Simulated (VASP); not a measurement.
# SiO2 (P4_2/mnm) in VASP: single point with r2SCAN

Aim: the single point of SiO2 with r2SCAN.

All numbers are computed with VASP 6.6.1; they aren't measurements. Logs are shortened: lines on timing, memory, paths and dates and some standing lists are left out, and cuts for length are marked.

## 1. The cell of the first run

Symmetry: P4_2/mnm, No. 136, tetragonal system. The conventional cell has a = 4.185 Å, b = 4.185 Å, c = 2.668 Å, α = 90.00°, β = 90.00°, γ = 90.00°. Within 2.3 Å of Si (site symmetry mmm) lie 6 O at 1.76 to 1.81 Å. Within 2.3 Å of O (site symmetry m2m) lie 3 Si at 1.76 to 1.81 Å and 1 O at 2.30 Å.

## 2. Single point, r2SCAN

POSCAR

```
SiO2
1.0
    4.1846584640      0.0000000000      0.0000000000
    0.0000000000      4.1846584640      0.0000000000
    0.0000000000      0.0000000000      2.6684976387
Si O
2 4
Direct
    0.0000000000      0.0000000000      0.0000000000
    0.5000000000      0.5000000000      0.5000000000
    0.3060966502      0.3060966502      0.0000000000
    0.6939033498      0.6939033498      0.0000000000
    0.1939033498      0.8060966502      0.5000000000
    0.8060966502      0.1939033498      0.5000000000
```

INCAR.step1

```
ALGO = Normal ; EDIFF = 1E-5
ENCUT = 660 ; GGA = PE
GGA_COMPAT = False ; ISMEAR = 0
LASPH = True ; LCHARG = False
LREAL = False ; LWAVE = True
NBANDS = 25 ; NELM = 120
PREC = Accurate ; SIGMA = 0.02
```

INCAR.step2

```
ALGO = Normal ; EDIFF = 1E-6
ENCUT = 660 ; GGA_COMPAT = False
ISIF = 2 ; ISMEAR = 0
ISTART = 1 ; LASPH = True
LCHARG = False ; LMIXTAU = True
LREAL = False ; LWAVE = False
METAGGA = R2SCAN ; NBANDS = 25
NELM = 120 ; PREC = Accurate
SIGMA = 0.02
```

KPOINTS

```
k-points
0
Gamma
  6 6 8
```

Potentials or basis: VASP PAW PBE potentials, release 64 (Si, O).

Launch:

```bash
$ cat potpaw_PBE.64/Si/POTCAR potpaw_PBE.64/O/POTCAR > POTCAR
$ cp INCAR.step1 INCAR
$ mpirun -np 1 vasp_std > vasp.out
$ cp INCAR.step2 INCAR
$ mpirun -np 1 vasp_std > vasp.out
```

OUTCAR:

```text
EDIFF = 1E-6
   ENCUT = 660
   ISIF = 2
   ISMEAR = 0
   ISTART = 1
   LASPH = True
   LREAL = False
   METAGGA = R2SCAN
   NELM = 120
   PREC = Accurate

 ion  position               nearest neighbor table
   1  0.000  0.000  0.000-   5 1.76   6 1.76   5 1.76   6 1.76   3 1.81   4 1.81
   2  0.500  0.500  0.500-   3 1.76   4 1.76   3 1.76   4 1.76   5 1.81   6 1.81
   3  0.306  0.306  0.000-   2 1.76   2 1.76   1 1.81
   4  0.694  0.694  0.000-   2 1.76   2 1.76   1 1.81
   5  0.194  0.806  0.500-   1 1.76   1 1.76   2 1.81
   6  0.806  0.194  0.500-   1 1.76   1 1.76   2 1.81

  LATTYP: Found a simple tetragonal cell.
 ALAT       =     4.1846584640
 C/A-ratio  =     0.6376858856

  Lattice vectors:

 A1 = (   4.1846584640,   0.0000000000,   0.0000000000)
 A2 = (   0.0000000000,   4.1846584640,   0.0000000000)
 A3 = (   0.0000000000,   0.0000000000,   2.6684976387)

Analysis of symmetry for initial positions (statically):
=====================================================================
 Subroutine PRICEL returns:
 Original cell was already a primitive cell.

 Routine SETGRP: Setting up the symmetry group for a
 simple tetragonal supercell.

 Subroutine GETGRP returns: Found 16 space group operations
 (whereof  8 operations were pure point group operations)
 out of a pool of 16 trial point group operations.

The static configuration has the point symmetry D_2h.
 The point group associated with its full space group is D_4h.

Analysis of symmetry for dynamics (positions and initial velocities):
=====================================================================
 Subroutine PRICEL returns:
 Original cell was already a primitive cell.

 Routine SETGRP: Setting up the symmetry group for a
 simple tetragonal supercell.

 Subroutine GETGRP returns: Found 16 space group operations
 (whereof  8 operations were pure point group operations)
 out of a pool of 16 trial point group operations.

The dynamic configuration has the point symmetry D_2h.
 The point group associated with its full space group is D_4h.

 Subroutine INISYM returns: Found 16 space group operations
 (whereof  8 operations are pure point group operations),
 and found     1 'primitive' translations

----------------------------------------------------------------------------------------

                                     Primitive cell

  volume of cell :      46.7290

  direct lattice vectors                    reciprocal lattice vectors
     4.184658464  0.000000000  0.000000000     0.238968128  0.000000000  0.000000000
     0.000000000  4.184658464  0.000000000     0.000000000  0.238968128  0.000000000
     0.000000000  0.000000000  2.668497639     0.000000000  0.000000000  0.374742696

  length of vectors
     4.184658464  4.184658464  2.668497639     0.238968128  0.238968128  0.374742696

  position of ions in fractional coordinates (direct lattice)
     0.000000000  0.000000000  0.000000000
     0.500000000  0.500000000  0.500000000
     0.306096650  0.306096650  0.000000000
     0.693903350  0.693903350  0.000000000
     0.193903350  0.806096650  0.500000000
     0.806096650  0.193903350  0.500000000

  ion indices of the primitive-cell ions
   primitive index   ion index
                 1           1
                 2           2
                 3           3
                 4           4
                 5           5
                 6           6

----------------------------------------------------------------------------------------

 KPOINTS: k-points

Automatic generation of k-mesh.
 Grid dimensions read from file:
 generate k-points for:    6    6    8

 Generating k-lattice:

  Cartesian coordinates                     Fractional coordinates (reciprocal lattice)
     0.039828021  0.000000000  0.000000000     0.166666667  0.000000000  0.000000000
     0.000000000  0.039828021  0.000000000     0.000000000  0.166666667  0.000000000
     0.000000000  0.000000000  0.046842837     0.000000000  0.000000000  0.125000000

  Length of vectors
     0.039828021  0.039828021  0.046842837

  Shift w.r.t. Gamma in fractional coordinates (k-lattice)
     0.000000000  0.000000000  0.000000000

 Subroutine IBZKPT returns following result:
 ===========================================

 Found     50 irreducible k-points:

 Following reciprocal coordinates:
            Coordinates               Weight
  0.000000  0.000000  0.000000      1.000000
  0.166667  0.000000  0.000000      4.000000
  0.333333  0.000000  0.000000      4.000000
  0.500000  0.000000  0.000000      2.000000
  0.166667  0.166667  0.000000      4.000000
  0.333333  0.166667  0.000000      8.000000
[... 16 lines left out ...]
  0.333333  0.000000  0.250000      8.000000
  0.500000  0.000000  0.250000      4.000000
 [... further k-points ...]
   k-points           NKPTS =     50   k-points in BZ     NKDIM =     50   number of bands    NBANDS=     25
   number of dos      NEDOS =    301   number of ions     NIONS =      6
   total plane-waves  NPLWV =  31104
   dimension x,y,z NGX =    36 NGY =   36 NGZ =   24
   dimension x,y,z NGXF=    72 NGYF=   72 NGZF=   48
   ions per type =               2   4
   NGX,Y,Z   is equivalent  to a cutoff of  14.30, 14.30, 14.95 a.u.
   NGXF,Y,Z  is equivalent  to a cutoff of  28.60, 28.60, 29.90 a.u.
 SYSTEM =  unknown system
   PREC   = accura    normal or accurate (medium, high low for compatibility)
   ISTART =      1    job   : 0-new  1-cont  2-samecut
   ICHARG =      0    charge: 1-file 2-atom 10-const
   ISPIN  =      1    spin polarized calculation?
   LNONCOLLINEAR =      F non collinear calculations
   LSORBIT =      F    spin-orbit coupling
   LASPH  =      T    aspherical Exc in radial PAW
   ENCUT  =  660.0 eV  48.51 Ry    6.96 a.u.   8.77  8.77  5.59*2*pi/ulx,y,z
   NELM   =    120;   NELMIN=  2; NELMDL=  0     # of ELM steps
   EDIFF  = 0.1E-05   stopping-criterion for ELM
   LREAL  =      F    real-space projection
   EDIFFG = 0.1E-04   stopping-criterion for IOM
   NSW    =      0    number of steps for IOM
   IBRION =     -1    ionic relax: 0-MD 1-quasi-New 2-CG
   NFREE  =      0    steps in history (QN), initial steepest desc. (CG)
   ISIF   =      2    stress and relaxation
   ISYM   =      2    0-nonsym 1-usesym 2-fastsym
   POTIM  = 0.5000    time-step for ionic-motion
   TEBEG  =    0.0;   TEEND  =   0.0 temperature during run
   PSTRESS=    0.0 pullay stress
   NELECT =      32.0000    total number of electrons
   NUPDOWN=      -1.0000    fix difference up-down
   EMIN   =  10.00;   EMAX   =-10.00  energy-range for DOS
   EFERMI =   0.00;   METHOD = LEGACY
   ISMEAR =     0;   SIGMA  =   0.02  broadening in eV -4-tet -1-fermi 0-gaus
   EFERMI_NEDOS =   21; number of points for ismear=-14 and -15
   IALGO  =     38    algorithm
   IMIX   =      4    mixing-type and parameters
     AMIX     =   0.40;   BMIX     =  1.00
     AMIX_MAG =   1.60;   BMIX_MAG =  1.00
  volume/ion in A,a.u.               =       7.79        52.56
  Fermi-wavevector in a.u.,A,eV,Ry     =   1.442987  2.726851 28.330223  2.082213
  Thomas-Fermi vector in A             =   2.561446
   LORBIT       =      0    0 simple, 1 ext, 2 COOP (PROOUT), +10 PAW based schemes
   METAGGA = R2SCAN    functional components
   LHFCALC =     F    Hartree Fock is set to
   AEXX    =    0.0000 exact exchange contribution
   IVDW    =     0    specifies the selected vdW correction
   LEPSILON=     F    determine dielectric tensor
   LRPA    =     F    only Hartree local field effects (RPA)
 non-spin polarized calculation
 Gauss-broadening in eV      SIGMA  =   0.02
  energy-cutoff  :      660.00
  volume of cell :       46.73
 maximum number of plane-waves:      1835
 NGX is ok and might be reduce to    36
   NGX = 17   NGY = 17   NGZ = 11

 number of electron      32.0000002 magnetization

 Free energy of the ion-electron system (eV)
  ---------------------------------------------------
  ext. energy  EPLUGINS =         0.00000000
  ---------------------------------------------------
  free energy    TOTEN  =       -58.81487806 eV

  energy without entropy =      -58.81487806  energy(sigma->0) =      -58.81487806

 E-fermi :   8.0010     XC(G=0): -12.8678

 val. band max:        7.7881066677   @ k =   0.0000   0.0000   0.0000
 cond. band min:      14.3061639347   @ k =   0.0000   0.0000   0.0000
 fundamental gap:      6.5180572670
 Fermi energy:         8.0010290177

 k-point     1 :       0.0000    0.0000    0.0000
  band No.  band energies     occupation
      1     -15.7442      2.00000
      2     -12.1604      2.00000
      3     -12.1604      2.00000
      4     -11.9010      2.00000
      5      -3.2446      2.00000
      6       1.2811      2.00000
[... 17 lines left out ...]
     24      23.3075      0.00000
     25      24.7952      0.00000

 k-point     2 :       0.1667    0.0000    0.0000
  band No.  band energies     occupation
      1     -15.5979      2.00000
      2     -12.7909      2.00000
      3     -12.0882      2.00000
      4     -11.5763      2.00000
      5      -3.0381      2.00000
      6       0.5269      2.00000
[... 17 lines left out ...]
     24      22.6821      0.00000
     25      24.5907      0.00000

 k-point     3 :       0.3333    0.0000    0.0000
  band No.  band energies     occupation
      1     -15.1709      2.00000
      2     -13.6655      2.00000
      3     -11.8951      2.00000
      4     -11.4953      2.00000
      5      -2.4767      2.00000
      6      -0.6116      2.00000
[... 552 lines left out ...]
 k-point    23 :       0.3333    0.0000    0.2500
  band No.  band energies     occupation
      1     -14.4253      2.00000
      2     -13.1275      2.00000
      3     -11.6368      2.00000
      4     -11.4549      2.00000
      5      -1.9684      2.00000
      6      -0.1471      2.00000
[... 17 lines left out ...]
     24      21.8262      0.00000
     25      22.7348      0.00000

 k-point    24 :       0.5000    0.0000    0.2500
  band No.  band energies     occupation
      1     -13.8370      2.00000
      2     -13.8370      2.00000
      3     -11.5135      2.00000
      4     -11.5135      2.00000
      5      -1.0386      2.00000
      6      -1.0386      2.00000
[... 17 lines left out ...]
     24      21.8343      0.00000
     25      22.6279      0.00000

 [... further k-points ...]

------------------------ aborting loop because EDIFF is reached ----------------------------------------

  FORCE on cell =-STRESS in cart. coord.  units (eV):
  Direction    XX          YY          ZZ          XY          YZ          ZX
  --------------------------------------------------------------------------------------
  -------------------------------------------------------------------------------------
  Total       -0.0853200     -0.0853200      0.1802767      0.0000000      0.0000000      0.0000000
  in kB       -2.9253272     -2.9253272      6.1810668      0.0000000      0.0000000      0.0000000
  external PRESSURE =       0.1101375 kB  Pullay stress =       0.0000000 kB

 VOLUME and BASIS-vectors are now :
 -----------------------------------------------------------------------------
  energy-cutoff  :      660.00
  volume of cell :       46.73
      direct lattice vectors                 reciprocal lattice vectors
     4.184658464  0.000000000  0.000000000     0.238968128  0.000000000  0.000000000
     0.000000000  4.184658464  0.000000000     0.000000000  0.238968128  0.000000000
     0.000000000  0.000000000  2.668497639     0.000000000  0.000000000  0.374742696

 POSITION                                       TOTAL-FORCE (eV/Angst)
 -----------------------------------------------------------------------------------
      0.00000      0.00000      0.00000         0.000000     -0.000000      0.000000
      2.09233      2.09233      1.33425         0.000000     -0.000000      0.000000
      1.28091      1.28091      0.00000        -0.014166     -0.014166      0.000000
      2.90375      2.90375      0.00000         0.014166      0.014166     -0.000000
      0.81142      3.37324      1.33425         0.014166     -0.014166      0.000000
      3.37324      0.81142      1.33425        -0.014166      0.014166     -0.000000
 -----------------------------------------------------------------------------------
    total drift:                                0.000000      0.000000      0.000000

  FREE ENERGIE OF THE ION-ELECTRON SYSTEM (eV)
  ---------------------------------------------------
  free  energy   TOTEN  =       -58.8148780550 eV

  energy  without entropy=      -58.8148780550  energy(sigma->0) =      -58.81487806
```

Wall time 3.9 min (1 thread of Intel Xeon (Emerald Rapids), shared host); peak memory 0.21 GiB.

What came out:

```
Free energy            : -58.8149 eV
Pressure               : 0.0 GPa
Largest force          : 0.020 eV/Å
Band gap on the k mesh : 6.52 eV
```

Forces in eV/Å, atoms in the order of the input:
```
Si   0.000  0.000  0.000
Si   0.000  0.000  0.000
O   -0.014 -0.014  0.000
O    0.014  0.014  0.000
O    0.014 -0.014  0.000
O   -0.014  0.014  0.000
```

Caveat: the PAW data sets were made with another functional, which shifts forces and pressure a little. A k mesh can miss the band edges.
